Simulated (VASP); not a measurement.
# GaP in VASP: further runs

Runs on GaP. Level: PBE+D3(BJ). Tasks: single point.

All numbers are computed with VASP 6.6.1; they aren't measurements. Logs are shortened: lines on timing, memory, paths and dates and some standing lists are left out, and cuts for length are marked.

## Step 1: The cell of the first run

The cell holds a slab with vacuum, 4 atoms: a = 3.881 Å, b = 3.881 Å, c = 18.294 Å, α = 90.00°, β = 90.00°, γ = 120.00°.

## Step 2: Single point, PBE+D3(BJ) (layers slid over each other)

Input file INCAR:

```
ALGO     = Normal         # electronic algorithm
DIPOL    = 0.5 0.5 0.409
EDIFF    = 1E-6           # SCF threshold, eV
ENCUT    = 400            # plane-wave cutoff, eV
GGA      = PE             # functional
GGA_COMPAT= False        
IDIPOL   = 3            
ISIF     = 2              # what is computed and relaxed
ISMEAR   = 0              # smearing method
IVDW     = 12             # dispersion correction
LASPH    = True           # aspherical terms in the spheres
LCHARG   = True           # write CHGCAR
LDIPOL   = True         
LELF     = True           # ELF
LREAL    = False          # projectors in reciprocal space
LVACPOTAV= True         
LVHAR    = True         
LWAVE    = False          # write WAVECAR
NBANDS   = 26             # bands
NELM     = 120            # most SCF steps
NELMDL   = -8           
PREC     = Accurate       # precision mode
SIGMA    = 0.05           # smearing width, eV
```

Input file KPOINTS:

```
k-points
0
Gamma
  9 9 1
```

Input file POSCAR:

```
GaP
1.0
    3.8812079030      0.0000000000      0.0000000000
   -1.9406039515      3.3612246414      0.0000000000
    0.0000000000      0.0000000000     18.2936108563
Ga P
2 2
Direct
    0.3333333333      0.6666666667      0.2676784516
    0.3333333333      0.6666666667      0.5714350731
    0.6666666667      0.3333333333      0.2459875218
    0.6666666667      0.3333333333      0.5497441433
```

Potentials or basis: VASP PAW PBE potentials, release 64 (Ga_d, P).

Launch:

```console
> cat potpaw_PBE.64/Ga_d/POTCAR potpaw_PBE.64/P/POTCAR > POTCAR
> mpirun -np 1 vasp_std > vasp.out
```

OUTCAR:

```text
EDIFF = 1E-6
   ENCUT = 400
   GGA = PE
   ISIF = 2
   ISMEAR = 0
   IVDW = 12
   LASPH = True
   LREAL = False
   NELM = 120
   NELMDL = -8
   PREC = Accurate
 IVDW          = 12

 ion  position               nearest neighbor table
   1  0.333  0.667  0.268-   3 2.28   3 2.28   3 2.28
   2  0.333  0.667  0.571-   4 2.28   4 2.28   4 2.28
   3  0.667  0.333  0.246-   1 2.28   1 2.28   1 2.28
   4  0.667  0.333  0.550-   2 2.28   2 2.28   2 2.28

  LATTYP: Found a hexagonal cell.
 ALAT       =     3.8812079030
 C/A-ratio  =     4.7133808117

  Lattice vectors:

 A1 = (   3.8812079030,   0.0000000000,   0.0000000000)
 A2 = (  -1.9406039515,   3.3612246414,   0.0000000000)
 A3 = (   0.0000000000,   0.0000000000,  18.2936108563)

Analysis of symmetry for initial positions (statically):
=====================================================================
 Subroutine PRICEL returns:
 Original cell was already a primitive cell.

 Routine SETGRP: Setting up the symmetry group for a
 hexagonal supercell.

 Subroutine GETGRP returns: Found  6 space group operations
 (whereof  6 operations were pure point group operations)
 out of a pool of 24 trial point group operations.

The static configuration has the point symmetry C_3v.

Analysis of symmetry for dynamics (positions and initial velocities):
=====================================================================
 Subroutine PRICEL returns:
 Original cell was already a primitive cell.

 Routine SETGRP: Setting up the symmetry group for a
 hexagonal supercell.

 Subroutine GETGRP returns: Found  6 space group operations
 (whereof  6 operations were pure point group operations)
 out of a pool of 24 trial point group operations.

The dynamic configuration has the point symmetry C_3v.

 Subroutine INISYM returns: Found  6 space group operations
 (whereof  6 operations are pure point group operations),
 and found     1 'primitive' translations

----------------------------------------------------------------------------------------

                                     Primitive cell

  volume of cell :     238.6513

  direct lattice vectors                    reciprocal lattice vectors
     3.881207903  0.000000000  0.000000000     0.257651748  0.148755306  0.000000000
    -1.940603951  3.361224641  0.000000000     0.000000000  0.297510612  0.000000000
     0.000000000  0.000000000 18.293610856     0.000000000  0.000000000  0.054663894

  length of vectors
     3.881207903  3.881207903 18.293610856     0.297510612  0.297510612  0.054663894

  position of ions in fractional coordinates (direct lattice)
     0.333333333  0.666666667  0.267678452
     0.333333333  0.666666667  0.571435073
     0.666666667  0.333333333  0.245987522
     0.666666667  0.333333333  0.549744143

  ion indices of the primitive-cell ions
   primitive index   ion index
                 1           1
                 2           2
                 3           3
                 4           4

----------------------------------------------------------------------------------------

 KPOINTS: k-points

Automatic generation of k-mesh.
 Grid dimensions read from file:
 generate k-points for:    9    9    1

 Generating k-lattice:

  Cartesian coordinates                     Fractional coordinates (reciprocal lattice)
     0.028627972  0.016528367  0.000000000     0.111111111 -0.000000000  0.000000000
     0.000000000  0.033056735  0.000000000     0.000000000  0.111111111  0.000000000
     0.000000000  0.000000000  0.054663894     0.000000000  0.000000000  1.000000000

  Length of vectors
     0.033056735  0.033056735  0.054663894

  Shift w.r.t. Gamma in fractional coordinates (k-lattice)
     0.000000000  0.000000000  0.000000000

 Subroutine IBZKPT returns following result:
 ===========================================

 Found     12 irreducible k-points:

 Following reciprocal coordinates:
            Coordinates               Weight
  0.000000  0.000000  0.000000      1.000000
  0.111111  0.000000  0.000000      6.000000
  0.222222  0.000000  0.000000      6.000000
  0.333333  0.000000  0.000000      6.000000
  0.444444  0.000000  0.000000      6.000000
  0.111111  0.111111  0.000000      6.000000
  0.222222  0.111111  0.000000     12.000000
  0.333333  0.111111  0.000000     12.000000
  0.444444  0.111111  0.000000      6.000000
  0.222222  0.222222  0.000000      6.000000
  0.333333  0.222222  0.000000     12.000000
  0.333333  0.333333  0.000000      2.000000
   k-points           NKPTS =     12   k-points in BZ     NKDIM =     12   number of bands    NBANDS=     26
   number of dos      NEDOS =    301   number of ions     NIONS =      4
   total plane-waves  NPLWV =  94080
   dimension x,y,z NGX =    28 NGY =   28 NGZ =  120
   dimension x,y,z NGXF=    56 NGYF=   56 NGZF=  240
   ions per type =               2   2
   NGX,Y,Z   is equivalent  to a cutoff of  11.99, 11.99, 10.91 a.u.
   NGXF,Y,Z  is equivalent  to a cutoff of  23.99, 23.99, 21.81 a.u.
 SYSTEM =  unknown system
   PREC   = accura    normal or accurate (medium, high low for compatibility)
   ISTART =      0    job   : 0-new  1-cont  2-samecut
   ICHARG =      2    charge: 1-file 2-atom 10-const
   ISPIN  =      1    spin polarized calculation?
   LNONCOLLINEAR =      F non collinear calculations
   LSORBIT =      F    spin-orbit coupling
   LASPH  =      T    aspherical Exc in radial PAW
   ENCUT  =  400.0 eV  29.40 Ry    5.42 a.u.   6.33  6.33 29.83*2*pi/ulx,y,z
   NELM   =    120;   NELMIN=  2; NELMDL= -8     # of ELM steps
   EDIFF  = 0.1E-05   stopping-criterion for ELM
   LREAL  =      F    real-space projection
   EDIFFG = 0.1E-04   stopping-criterion for IOM
   NSW    =      0    number of steps for IOM
   IBRION =     -1    ionic relax: 0-MD 1-quasi-New 2-CG
   NFREE  =      0    steps in history (QN), initial steepest desc. (CG)
   ISIF   =      2    stress and relaxation
   ISYM   =      2    0-nonsym 1-usesym 2-fastsym
   POTIM  = 0.5000    time-step for ionic-motion
   TEBEG  =    0.0;   TEEND  =   0.0 temperature during run
   PSTRESS=    0.0 pullay stress
   NELECT =      36.0000    total number of electrons
   NUPDOWN=      -1.0000    fix difference up-down
   EMIN   =  10.00;   EMAX   =-10.00  energy-range for DOS
   EFERMI =   0.00;   METHOD = LEGACY
   ISMEAR =     0;   SIGMA  =   0.05  broadening in eV -4-tet -1-fermi 0-gaus
   EFERMI_NEDOS =   21; number of points for ismear=-14 and -15
   IALGO  =     38    algorithm
   IMIX   =      4    mixing-type and parameters
     AMIX     =   0.40;   BMIX     =  1.00
     AMIX_MAG =   1.60;   BMIX_MAG =  1.00
  volume/ion in A,a.u.               =      59.66       402.62
  Fermi-wavevector in a.u.,A,eV,Ry     =   0.871474  1.646847 10.333172  0.759467
  Thomas-Fermi vector in A             =   1.990587
   LORBIT       =      0    0 simple, 1 ext, 2 COOP (PROOUT), +10 PAW based schemes
   GGA     = PE    functional components
   LHFCALC =     F    Hartree Fock is set to
   AEXX    =    0.0000 exact exchange contribution
   IVDW    =    12    specifies the selected vdW correction
   LEPSILON=     F    determine dielectric tensor
   LRPA    =     F    only Hartree local field effects (RPA)
 non-spin polarized calculation
 Gauss-broadening in eV      SIGMA  =   0.05
  energy-cutoff  :      400.00
  volume of cell :      238.65
 maximum number of plane-waves:      4367
 NGX is ok and might be reduce to    28
   NGX = 13   NGY = 13   NGZ = 59

 number of electron      35.9999987 magnetization

 dipolmoment           0.000000      0.000000     -0.114820 electrons x Angstroem

 Free energy of the ion-electron system (eV)
  ---------------------------------------------------
  ext. energy  EPLUGINS =         0.00000000
  ---------------------------------------------------
  free energy    TOTEN  =       -16.52309445 eV

  energy without entropy =      -16.52309445  energy(sigma->0) =      -16.52309445

 E-fermi :  -1.4202     XC(G=0):  -4.4390

 val. band max:       -1.6857831029   @ k =   0.3333   0.3333   0.0000
 cond. band min:      -0.7165813077   @ k =   0.0000   0.0000   0.0000
 fundamental gap:      0.9692017952
 Fermi energy:        -1.4201899893

 k-point     1 :       0.0000    0.0000    0.0000
  band No.  band energies     occupation
      1     -17.0054      2.00000
      2     -16.8717      2.00000
      3     -16.8717      2.00000
      4     -16.8111      2.00000
      5     -16.8111      2.00000
      6     -16.2121      2.00000
[... 18 lines left out ...]
     25       3.2046      0.00000
     26       3.2048      0.00000

 k-point     2 :       0.1111    0.0000    0.0000
  band No.  band energies     occupation
      1     -16.9987      2.00000
      2     -16.8752      2.00000
      3     -16.8677      2.00000
      4     -16.8131      2.00000
      5     -16.8090      2.00000
      6     -16.2055      2.00000
[... 18 lines left out ...]
     25       3.1734      0.00000
     26       3.2967      0.00000

 k-point     3 :       0.2222    0.0000    0.0000
  band No.  band energies     occupation
      1     -16.9845      2.00000
      2     -16.8824      2.00000
      3     -16.8594      2.00000
      4     -16.8179      2.00000
      5     -16.8019      2.00000
      6     -16.1912      2.00000
[... 18 lines left out ...]
     25       3.8818      0.00000
     26       4.1581      0.00000

 k-point     4 :       0.3333    0.0000    0.0000
  band No.  band energies     occupation
      1     -16.9742      2.00000
      2     -16.8866      2.00000
      3     -16.8533      2.00000
      4     -16.8230      2.00000
      5     -16.7903      2.00000
      6     -16.1808      2.00000
[... 18 lines left out ...]
     25       4.7279      0.00000
     26       5.5243      0.00000

 k-point     5 :       0.4444    0.0000    0.0000
  band No.  band energies     occupation
      1     -16.9714      2.00000
      2     -16.8865      2.00000
      3     -16.8508      2.00000
      4     -16.8259      2.00000
      5     -16.7811      2.00000
      6     -16.1780      2.00000
[... 18 lines left out ...]
     25       5.3294      0.00000
     26       5.7946      0.00000

 k-point     6 :       0.1111    0.1111    0.0000
  band No.  band energies     occupation
      1     -16.9880      2.00000
      2     -16.8809      2.00000
      3     -16.8616      2.00000
      4     -16.8163      2.00000
      5     -16.8047      2.00000
      6     -16.1947      2.00000
[... 18 lines left out ...]
     25       3.3390      0.00000
     26       4.0138      0.00000

 k-point     7 :       0.2222    0.1111    0.0000
  band No.  band energies     occupation
      1     -16.9743      2.00000
      2     -16.8874      2.00000
      3     -16.8554      2.00000
      4     -16.8207      2.00000
      5     -16.7958      2.00000
      6     -16.1810      2.00000
[... 18 lines left out ...]
     25       3.8878      0.00000
     26       4.3491      0.00000

 k-point     8 :       0.3333    0.1111    0.0000
  band No.  band energies     occupation
      1     -16.9664      2.00000
      2     -16.8894      2.00000
      3     -16.8525      2.00000
      4     -16.8241      2.00000
      5     -16.7863      2.00000
      6     -16.1731      2.00000
[... 18 lines left out ...]
     25       5.0091      0.00000
     26       5.2402      0.00000

 k-point     9 :       0.4444    0.1111    0.0000
  band No.  band energies     occupation
      1     -16.9647      2.00000
      2     -16.8889      2.00000
      3     -16.8520      2.00000
      4     -16.8252      2.00000
      5     -16.7823      2.00000
      6     -16.1713      2.00000
[... 18 lines left out ...]
     25       5.0484      0.00000
     26       5.5159      0.00000

 k-point    10 :       0.2222    0.2222    0.0000
  band No.  band energies     occupation
      1     -16.9608      2.00000
      2     -16.8929      2.00000
      3     -16.8538      2.00000
      4     -16.8225      2.00000
      5     -16.7901      2.00000
      6     -16.1675      2.00000
[... 18 lines left out ...]
     25       4.0205      0.00000
     26       4.4180      0.00000

 k-point    11 :       0.3333    0.2222    0.0000
  band No.  band energies     occupation
      1     -16.9516      2.00000
      2     -16.8955      2.00000
      3     -16.8541      2.00000
      4     -16.8230      2.00000
      5     -16.7877      2.00000
      6     -16.1583      2.00000
[... 18 lines left out ...]
     25       4.7001      0.00000
     26       5.1530      0.00000

 k-point    12 :       0.3333    0.3333    0.0000
  band No.  band energies     occupation
      1     -16.9424      2.00000
      2     -16.9000      2.00000
      3     -16.8552      2.00000
      4     -16.8218      2.00000
      5     -16.7898      2.00000
      6     -16.1490      2.00000
[... 18 lines left out ...]
     25       5.2422      0.00000
     26       5.3141      0.00000

------------------------ aborting loop because EDIFF is reached ----------------------------------------

 Edisp (eV)   -0.58348

 E8    (eV) :    -0.2526

  FORCE on cell =-STRESS in cart. coord.  units (eV):
  Direction    XX          YY          ZZ          XY          YZ          ZX
  --------------------------------------------------------------------------------------
  -------------------------------------------------------------------------------------
  Total      -0.23551    -0.23551    -0.36390     0.00000     0.00000    -0.00000
  in kB      -1.58110    -1.58110    -2.44301     0.00000     0.00000    -0.00000
  external pressure =       -1.87 kB  Pullay stress =        0.00 kB

 VOLUME and BASIS-vectors are now :
 -----------------------------------------------------------------------------
  energy-cutoff  :      400.00
  volume of cell :      238.65
      direct lattice vectors                 reciprocal lattice vectors
     3.881207903  0.000000000  0.000000000     0.257651748  0.148755306  0.000000000
    -1.940603951  3.361224641  0.000000000     0.000000000  0.297510612  0.000000000
     0.000000000  0.000000000 18.293610856     0.000000000  0.000000000  0.054663894

 POSITION                                       TOTAL-FORCE (eV/Angst)
 -----------------------------------------------------------------------------------
     -0.00000      2.24082      4.89681        -0.000000     -0.000000      0.030948
     -0.00000      2.24082     10.45361         0.000000      0.000000     -0.014826
      1.94060      1.12041      4.50000         0.000000      0.000000      0.014361
      1.94060      1.12041     10.05681         0.000000      0.000000     -0.030483
 -----------------------------------------------------------------------------------
    total drift:                               -0.000005      0.000001     -0.001507

  FREE ENERGIE OF THE ION-ELECTRON SYSTEM (eV)
  ---------------------------------------------------
  free  energy   TOTEN  =       -17.1065714221 eV

  energy  without entropy=      -17.1065714221  energy(sigma->0) =      -17.10657142

 vacuum level on the upper side and lower side of the slab         2.460         4.053
```

It took 95 s on 1 thread of AMD EPYC 7R43 (Zen 3), shared host; peak memory 0.27 GiB.

What came out:

```yaml
Free_energy: -17.1066 eV
Largest_force: 0.031 eV/Å
Band_gap_on_the_k_mesh: 0.97 eV (least direct gap 1.38 eV)
Dispersion_energy_per_atom: -0.146 eV
```

Forces in eV/Å, atoms in the order of the input:
```
Ga   0.000  0.000  0.031
Ga   0.000  0.000 -0.015
P    0.000  0.000  0.014
P    0.000  0.000 -0.030
```

Caveat: the cell differs from its parent crystal (layers slid over each other).

## Step 3: Single point, PBE+D3(BJ)

Input file INCAR:

```
SYSTEM = GaP
PREC = Accurate ; ENCUT = 400
EDIFF = 1E-6 ; ISMEAR = 0
SIGMA = 0.05 ; LREAL = .FALSE.
LASPH = .TRUE. ; NELM = 120
ALGO = Normal ; ISIF = 2
LWAVE = .FALSE. ; LCHARG = .FALSE.
LDIPOL = .TRUE. ; IDIPOL = 3
DIPOL = 0.5 0.5 0.360 ; GGA = PE
IVDW = 12 ; NBANDS = 26
GGA_COMPAT = .FALSE. ; NELMDL = -8
```

Input file KPOINTS:

```
Automatic mesh
0
G
  9 9 1
  0 0 0
```

Input file POSCAR:

```
GaP
1.0
    3.8812079030      0.0000000000      0.0000000000
   -1.9406039515      3.3612246414      0.0000000000
    0.0000000000      0.0000000000     18.2936108563
Ga P
2 2
Direct
    0.3333333333      0.6666666667      0.2676784516
    0.0000000000      1.0000000000      0.4730400643
    0.6666666667      0.3333333333      0.2459875218
    0.3333333333      0.6666666667      0.4513491346
```

Potentials or basis: VASP PAW PBE potentials, release 64 (Ga_d, P).

Launch:

```console
> cat potpaw_PBE.64/Ga_d/POTCAR potpaw_PBE.64/P/POTCAR > POTCAR
> mpirun -np 1 vasp_std > vasp.out
```

Run time: 87 s. Hardware: 1 thread of AMD EPYC 7R43 (Zen 3), shared host; peak memory 0.27 GiB.

Results (log left out):

* Free energy: -17.3530 eV
* Largest force: 0.270 eV/Å
* Band gap on the k mesh: 0.71 eV (least direct gap 1.04 eV)
* Dispersion energy per atom: -0.187 eV

Forces on the atoms (eV/Å):
```
Ga   0.000  0.000  0.270
Ga   0.000  0.000  0.003
P    0.000  0.000 -0.052
P    0.000  0.000 -0.222
```

Levels at points of the mesh, in eV from the valence-band top:
```tsv
k point	band 16	band 17	band 18	band 19	band 20	band 21
(0.00, 0.00, 0.00)	-1.56	-0.38	-0.38	0.71	1.77	2.79
```
